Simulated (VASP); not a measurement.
# WS2 in VASP: notebook

Runs on WS2. Level: PBE+D3(BJ). Tasks: single point.

Everything below comes from runs of VASP 6.6.1. Logs are shortened: lines on timing, memory, paths and dates and some standing lists are left out, and cuts for length are marked.

**1. The cell of the first run**

The cell holds a slab with vacuum, 6 atoms: a = 3.160 Å, b = 3.160 Å, c = 23.804 Å, α = 90.00°, β = 90.00°, γ = 120.00°.

**2. Single point, PBE+D3(BJ) (layers slid over each other)**

Input file INCAR:

```
PREC = Accurate ; ENCUT = 400
EDIFF = 1E-6 ; ISMEAR = 0
SIGMA = 0.05 ; LREAL = F
LASPH = T ; NELM = 120
ALGO = Normal ; ISIF = 2
LWAVE = F ; LCHARG = F
LDIPOL = T ; IDIPOL = 3
DIPOL = 0.5 0.5 0.400 ; GGA = PE
IVDW = 12 ; NBANDS = 35
GGA_COMPAT = F ; NELMDL = -8
```

Input file KPOINTS:

```
regular mesh
0
Gamma
  9 9 1
```

Input file POSCAR:

```
WS2
1.0
    3.1595986028      0.0000000000      0.0000000000
   -1.5797993014      2.7362926558      0.0000000000
    0.0000000000      0.0000000000     23.8037659620
W S
2 4
Direct
    0.0000000000      0.0000000000      0.2552512699
    1.3333333333      0.6666666667      0.5447803718
    0.3333333333      0.6666666667      0.3214568230
    0.3333333333      0.6666666667      0.1890457168
    1.0000000000      0.0000000000      0.6109859249
    1.0000000000      0.0000000000      0.4785748188
```

Potentials or basis: VASP PAW PBE potentials, release 64 (W_sv, S).

Started as:

```sh
$ cat potpaw_PBE.64/W_sv/POTCAR potpaw_PBE.64/S/POTCAR > POTCAR
$ mpirun -np 1 vasp_std > vasp.out
```

OUTCAR:

```text
PREC = Accurate
   ENCUT = 400
   EDIFF = 1E-6
   ISMEAR = 0
   LREAL = F
   LASPH = T
   NELM = 120
   ISIF = 2
   GGA = PE
   IVDW = 12
   NELMDL = -8
 IVDW          = 12

 ion  position               nearest neighbor table
   1  0.000  0.000  0.255-   3 2.41   4 2.41   3 2.41   4 2.41   3 2.41   4 2.41
   2  0.333  0.667  0.545-   6 2.41   6 2.41   6 2.41   5 2.41   5 2.41   5 2.41
   3  0.333  0.667  0.321-   1 2.41   1 2.41   1 2.41
   4  0.333  0.667  0.189-   1 2.41   1 2.41   1 2.41
   5  0.000  0.000  0.611-   2 2.41   2 2.41   2 2.41
   6  0.000  0.000  0.479-   2 2.41   2 2.41   2 2.41

  LATTYP: Found a hexagonal cell.
 ALAT       =     3.1595986028
 C/A-ratio  =     7.5337943057

  Lattice vectors:

 A1 = (   3.1595986028,   0.0000000000,   0.0000000000)
 A2 = (  -1.5797993014,   2.7362926558,   0.0000000000)
 A3 = (   0.0000000000,   0.0000000000,  23.8037659620)

Analysis of symmetry for initial positions (statically):
=====================================================================
 Subroutine PRICEL returns:
 Original cell was already a primitive cell.

 Routine SETGRP: Setting up the symmetry group for a
 hexagonal supercell.

 Subroutine GETGRP returns: Found 12 space group operations
 (whereof  6 operations were pure point group operations)
 out of a pool of 24 trial point group operations.

The static configuration has the point symmetry C_3v.
 The point group associated with its full space group is D_3d.

Analysis of symmetry for dynamics (positions and initial velocities):
=====================================================================
 Subroutine PRICEL returns:
 Original cell was already a primitive cell.

 Routine SETGRP: Setting up the symmetry group for a
 hexagonal supercell.

 Subroutine GETGRP returns: Found 12 space group operations
 (whereof  6 operations were pure point group operations)
 out of a pool of 24 trial point group operations.

The dynamic configuration has the point symmetry C_3v.
 The point group associated with its full space group is D_3d.

 Subroutine INISYM returns: Found 12 space group operations
 (whereof  6 operations are pure point group operations),
 and found     1 'primitive' translations

----------------------------------------------------------------------------------------

                                     Primitive cell

  volume of cell :     205.7975

  direct lattice vectors                    reciprocal lattice vectors
     3.159598603  0.000000000  0.000000000     0.316495899  0.182728992  0.000000000
    -1.579799301  2.736292656  0.000000000     0.000000000  0.365457985  0.000000000
     0.000000000  0.000000000 23.803765962     0.000000000  0.000000000  0.042010159

  length of vectors
     3.159598603  3.159598603 23.803765962     0.365457985  0.365457985  0.042010159

  position of ions in fractional coordinates (direct lattice)
     0.000000000  0.000000000  0.255251270
     0.333333333  0.666666667  0.544780372
     0.333333333  0.666666667  0.321456823
     0.333333333  0.666666667  0.189045717
     0.000000000  0.000000000  0.610985925
     0.000000000  0.000000000  0.478574819

  ion indices of the primitive-cell ions
   primitive index   ion index
                 1           1
                 2           2
                 3           3
                 4           4
                 5           5
                 6           6

----------------------------------------------------------------------------------------

 KPOINTS: regular mesh

Automatic generation of k-mesh.
 Grid dimensions read from file:
 generate k-points for:    9    9    1

 Generating k-lattice:

  Cartesian coordinates                     Fractional coordinates (reciprocal lattice)
     0.035166211  0.020303221  0.000000000     0.111111111 -0.000000000  0.000000000
     0.000000000  0.040606443  0.000000000     0.000000000  0.111111111  0.000000000
     0.000000000  0.000000000  0.042010159     0.000000000  0.000000000  1.000000000

  Length of vectors
     0.040606443  0.040606443  0.042010159

  Shift w.r.t. Gamma in fractional coordinates (k-lattice)
     0.000000000  0.000000000  0.000000000

 Subroutine IBZKPT returns following result:
 ===========================================

 Found     12 irreducible k-points:

 Following reciprocal coordinates:
            Coordinates               Weight
  0.000000  0.000000  0.000000      1.000000
  0.111111  0.000000  0.000000      6.000000
  0.222222  0.000000  0.000000      6.000000
  0.333333  0.000000  0.000000      6.000000
  0.444444  0.000000  0.000000      6.000000
  0.111111  0.111111  0.000000      6.000000
  0.222222  0.111111  0.000000     12.000000
  0.333333  0.111111  0.000000     12.000000
  0.444444  0.111111  0.000000      6.000000
  0.222222  0.222222  0.000000      6.000000
  0.333333  0.222222  0.000000     12.000000
  0.333333  0.333333  0.000000      2.000000
   k-points           NKPTS =     12   k-points in BZ     NKDIM =     12   number of bands    NBANDS=     35
   number of dos      NEDOS =    301   number of ions     NIONS =      6
   total plane-waves  NPLWV =  92160
   dimension x,y,z NGX =    24 NGY =   24 NGZ =  160
   dimension x,y,z NGXF=    48 NGYF=   48 NGZF=  320
   ions per type =               2   4
   NGX,Y,Z   is equivalent  to a cutoff of  12.63, 12.63, 11.17 a.u.
   NGXF,Y,Z  is equivalent  to a cutoff of  25.26, 25.26, 22.35 a.u.
 SYSTEM =  unknown system
   PREC   = accura    normal or accurate (medium, high low for compatibility)
   ISTART =      0    job   : 0-new  1-cont  2-samecut
   ICHARG =      2    charge: 1-file 2-atom 10-const
   ISPIN  =      1    spin polarized calculation?
   LNONCOLLINEAR =      F non collinear calculations
   LSORBIT =      F    spin-orbit coupling
   LASPH  =      T    aspherical Exc in radial PAW
   ENCUT  =  400.0 eV  29.40 Ry    5.42 a.u.   5.15  5.15 38.82*2*pi/ulx,y,z
   NELM   =    120;   NELMIN=  2; NELMDL= -8     # of ELM steps
   EDIFF  = 0.1E-05   stopping-criterion for ELM
   LREAL  =      F    real-space projection
   EDIFFG = 0.1E-04   stopping-criterion for IOM
   NSW    =      0    number of steps for IOM
   IBRION =     -1    ionic relax: 0-MD 1-quasi-New 2-CG
   NFREE  =      0    steps in history (QN), initial steepest desc. (CG)
   ISIF   =      2    stress and relaxation
   ISYM   =      2    0-nonsym 1-usesym 2-fastsym
   POTIM  = 0.5000    time-step for ionic-motion
   TEBEG  =    0.0;   TEEND  =   0.0 temperature during run
   PSTRESS=    0.0 pullay stress
   NELECT =      52.0000    total number of electrons
   NUPDOWN=      -1.0000    fix difference up-down
   EMIN   =  10.00;   EMAX   =-10.00  energy-range for DOS
   EFERMI =   0.00;   METHOD = LEGACY
   ISMEAR =     0;   SIGMA  =   0.05  broadening in eV -4-tet -1-fermi 0-gaus
   EFERMI_NEDOS =   21; number of points for ismear=-14 and -15
   IALGO  =     38    algorithm
   IMIX   =      4    mixing-type and parameters
     AMIX     =   0.40;   BMIX     =  1.00
     AMIX_MAG =   1.60;   BMIX_MAG =  1.00
  volume/ion in A,a.u.               =      34.30       231.47
  Fermi-wavevector in a.u.,A,eV,Ry     =   1.034974  1.955816 14.574155  1.071170
  Thomas-Fermi vector in A             =   2.169294
   LORBIT       =      0    0 simple, 1 ext, 2 COOP (PROOUT), +10 PAW based schemes
   GGA     = PE    functional components
   LHFCALC =     F    Hartree Fock is set to
   AEXX    =    0.0000 exact exchange contribution
   IVDW    =    12    specifies the selected vdW correction
   LEPSILON=     F    determine dielectric tensor
   LRPA    =     F    only Hartree local field effects (RPA)
 non-spin polarized calculation
 Gauss-broadening in eV      SIGMA  =   0.05
  energy-cutoff  :      400.00
  volume of cell :      205.80
 maximum number of plane-waves:      3765
 NGX is ok and might be reduce to    24
   NGX = 11   NGY = 11   NGZ = 77

 dipolmoment           0.000000      0.000000      0.000001 electrons x Angstroem

 number of electron      51.9999995 magnetization

 dipolmoment           0.000000      0.000000     -0.000000 electrons x Angstroem

 Free energy of the ion-electron system (eV)
  ---------------------------------------------------
  ext. energy  EPLUGINS =         0.00000000
  ---------------------------------------------------
  free energy    TOTEN  =       -47.33308062 eV

  energy without entropy =      -47.33308062  energy(sigma->0) =      -47.33308062

 E-fermi :   1.1360     XC(G=0):  -6.2031

 val. band max:        0.8888771781   @ k =   0.0000   0.0000   0.0000
 cond. band min:       2.7346669920   @ k =   0.3333   0.3333   0.0000
 fundamental gap:      1.8457898139
 Fermi energy:         1.1359880472

 k-point     1 :       0.0000    0.0000    0.0000
  band No.  band energies     occupation
      1     -73.1955      2.00000
      2     -73.1955      2.00000
      3     -37.4462      2.00000
      4     -37.4462      2.00000
      5     -37.2722      2.00000
      6     -37.2722      2.00000
[... 27 lines left out ...]
     34       3.8880      0.00000
     35       5.8475      0.00000

 k-point     2 :       0.1111    0.0000    0.0000
  band No.  band energies     occupation
      1     -73.1933      2.00000
      2     -73.1933      2.00000
      3     -37.4385      2.00000
      4     -37.4385      2.00000
      5     -37.3150      2.00000
      6     -37.3150      2.00000
[... 27 lines left out ...]
     34       4.1156      0.00000
     35       6.2101      0.00000
[... 340 lines left out ...]
     34       6.1293      0.00000
     35       7.0800      0.00000

 k-point    12 :       0.3333    0.3333    0.0000
  band No.  band energies     occupation
      1     -73.1746      2.00000
      2     -73.1746      2.00000
      3     -37.5381      2.00000
      4     -37.5381      2.00000
      5     -37.5038      2.00000
      6     -37.5038      2.00000
[... 27 lines left out ...]
     34       6.4361      0.00000
     35       7.4731      0.00000

------------------------ aborting loop because EDIFF is reached ----------------------------------------

 vacuum level on the upper side and lower side of the slab       (xc-potential included)        -0.205        -0.205

 Edisp (eV)   -2.06757

 E8    (eV) :    -0.8987

  FORCE on cell =-STRESS in cart. coord.  units (eV):
  Direction    XX          YY          ZZ          XY          YZ          ZX
  --------------------------------------------------------------------------------------
  -------------------------------------------------------------------------------------
  Total      -0.20537    -0.20537    -0.69324     0.00000    -0.00000    -0.00000
  in kB      -1.59887    -1.59887    -5.39701     0.00000    -0.00000    -0.00000
  external pressure =       -2.86 kB  Pullay stress =        0.00 kB

 VOLUME and BASIS-vectors are now :
 -----------------------------------------------------------------------------
  energy-cutoff  :      400.00
  volume of cell :      205.80
      direct lattice vectors                 reciprocal lattice vectors
     3.159598603  0.000000000  0.000000000     0.316495899  0.182728992  0.000000000
    -1.579799301  2.736292656  0.000000000     0.000000000  0.365457985  0.000000000
     0.000000000  0.000000000 23.803765962     0.000000000  0.000000000  0.042010159

 POSITION                                       TOTAL-FORCE (eV/Angst)
 -----------------------------------------------------------------------------------
      0.00000      0.00000      6.07594         0.000000      0.000000      0.041676
     -0.00000      1.82420     12.96782         0.000000     -0.000000     -0.041676
     -0.00000      1.82420      7.65188        -0.000000     -0.000000      0.082641
     -0.00000      1.82420      4.50000        -0.000000     -0.000000      0.001587
      0.00000      0.00000     14.54377         0.000000      0.000000     -0.001587
      0.00000      0.00000     11.39188        -0.000000      0.000000     -0.082641
 -----------------------------------------------------------------------------------
    total drift:                                0.000000     -0.000000     -0.000006

  FREE ENERGIE OF THE ION-ELECTRON SYSTEM (eV)
  ---------------------------------------------------
  free  energy   TOTEN  =       -49.4006493976 eV

  energy  without entropy=      -49.4006493976  energy(sigma->0) =      -49.40064940

 vacuum level on the upper side and lower side of the slab         6.342         6.342
```

Run time: 2.1 min. Hardware: 1 thread of Intel Xeon (Emerald Rapids), shared host; peak memory 0.31 GiB.

Results:

```yaml
Free_energy: -49.4006 eV
Largest_force: 0.083 eV/Å
Band_gap_on_the_k_mesh: 1.85 eV (least direct gap 1.91 eV)
Dispersion_energy_per_atom: -0.345 eV
```

Forces in eV/Å, atoms in the order of the input:
```
W    0.000  0.000  0.042
W    0.000  0.000 -0.042
S    0.000  0.000  0.083
S    0.000  0.000  0.002
S    0.000  0.000 -0.002
S    0.000  0.000 -0.083
```

Levels at points of the mesh, in eV from the valence-band top:
| k point | band 22 | band 23 | band 24 | band 25 | band 26 | band 27 | band 28 | band 29 | band 30 | band 31 |
| --- | --- | --- | --- | --- | --- | --- | --- | --- | --- | --- |
| (0.00, 0.00, 0.00) | -1.65 | -1.64 | -1.64 | -0.36 | 0.00 | 2.86 | 2.86 | 2.86 | 2.86 | 2.98 |

Caveat: the cell differs from its parent crystal (layers slid over each other); spin-orbit coupling is left out, which moves the levels of the heavy elements.

**3. Single point, PBE+D3(BJ) (layers slid over each other)**

Input file INCAR:

```
PREC = Accurate
ENCUT = 400
EDIFF = 1E-6
ISMEAR = 0
SIGMA = 0.05
LREAL = False
LASPH = True
NELM = 120
ALGO = Normal
ISIF = 2
LWAVE = False
LCHARG = False
LDIPOL = True
IDIPOL = 3
DIPOL = 0.5 0.5 0.389
GGA = PE
IVDW = 12
NBANDS = 35
GGA_COMPAT = False
NELMDL = -8
```

KPOINTS is that of step 2.

Input file POSCAR:

```
WS2
1.0
    3.1595986028      0.0000000000      0.0000000000
   -1.5797993014      2.7362926558      0.0000000000
    0.0000000000      0.0000000000     23.8037659620
W S
2 4
Direct
    0.0000000000      0.0000000000      0.2552512699
    1.0000000000      1.0000000000      0.5225149874
    0.3333333333      0.6666666667      0.3214568230
    0.3333333333      0.6666666667      0.1890457168
    0.6666666667      0.3333333333      0.5887205405
    0.6666666667      0.3333333333      0.4563094343
```

Potentials or basis: VASP PAW PBE potentials, release 64 (W_sv, S).

Started as:

```sh
$ cat potpaw_PBE.64/W_sv/POTCAR potpaw_PBE.64/S/POTCAR > POTCAR
$ mpirun -np 1 vasp_std > vasp.out
```

It took 1.8 min on 1 thread of Intel Xeon 8481C, shared host; peak memory 0.31 GiB.

Results (log left out):

```yaml
Free_energy: -49.4513 eV
Largest_force: 0.060 eV/Å
Band_gap_on_the_k_mesh: 1.65 eV (least direct gap 1.92 eV)
Dispersion_energy_per_atom: -0.360 eV
```

Forces on the atoms (eV/Å):
```
W    0.000  0.000  0.060
W    0.000  0.000 -0.060
S    0.000  0.000  0.009
S    0.000  0.000  0.001
S    0.000  0.000 -0.001
S    0.000  0.000 -0.009
```

Levels at points of the mesh, in eV from the valence-band top:
```csv
k point,band 24,band 25,band 26,band 27,band 28,band 29
"(0.00, 0.00, 0.00)",-1.83,-0.59,0.00,2.63,2.63,2.69
```

Caveat: the cell differs from its parent crystal (layers slid over each other); spin-orbit coupling is left out, which moves the levels of the heavy elements.

**4. Single point, PBE+D3(BJ) (layers slid over each other)**

Input file INCAR:

```
  PREC = Accurate
  ENCUT = 400
  EDIFF = 1E-6
  ISMEAR = 0
  SIGMA = 0.05
  LREAL = False
  LASPH = True
  NELM = 120
  ALGO = Normal
  ISIF = 2
  LWAVE = False
  LCHARG = False
  LDIPOL = True
  IDIPOL = 3
  DIPOL = 0.5 0.5 0.408
  GGA = PE
  IVDW = 12
  NBANDS = 35
  GGA_COMPAT = False
  NELMDL = -8
```

Input file KPOINTS:

```
Automatic mesh
0
Gamma
  9 9 1
```

Input file POSCAR:

```
WS2
1.0
    3.1595986028      0.0000000000      0.0000000000
   -1.5797993014      2.7362926558      0.0000000000
    0.0000000000      0.0000000000     23.8037659620
W S
2 4
Direct
    0.0000000000      0.0000000000      0.2552512699
    1.3333333333      0.6666666667      0.5615844355
    0.3333333333      0.6666666667      0.3214568230
    0.3333333333      0.6666666667      0.1890457168
    1.0000000000      0.0000000000      0.6277899886
    1.0000000000      0.0000000000      0.4953788825
```

Started as:

```sh
$ cat potpaw_PBE.64/W_sv/POTCAR potpaw_PBE.64/S/POTCAR > POTCAR
$ mpirun -np 1 vasp_std > vasp.out
```

It took 2.1 min on 1 thread of Intel Xeon 8481C, shared host; peak memory 0.31 GiB.

The run converged. Its results:

```
Free energy                : -49.3540 eV
Largest force              : 0.072 eV/Å
Band gap on the k mesh     : 1.91 eV
Dispersion energy per atom : -0.336 eV
```

Forces in eV/Å, atoms in the order of the input:
```
W    0.000  0.000  0.033
W    0.000  0.000 -0.033
S    0.000  0.000  0.072
S    0.000  0.000  0.000
S    0.000  0.000  0.000
S    0.000  0.000 -0.072
```

Levels at points of the mesh, in eV from the valence-band top:
```csv
k point,band 24,band 25,band 26,band 27,band 28,band 29
"(0.00, 0.00, 0.00)",-1.58,-0.26,-0.01,2.93,2.93,2.93
```

Caveat: the cell differs from its parent crystal (layers slid over each other); spin-orbit coupling is left out, which moves the levels of the heavy elements.

[end of part 1 of 2]
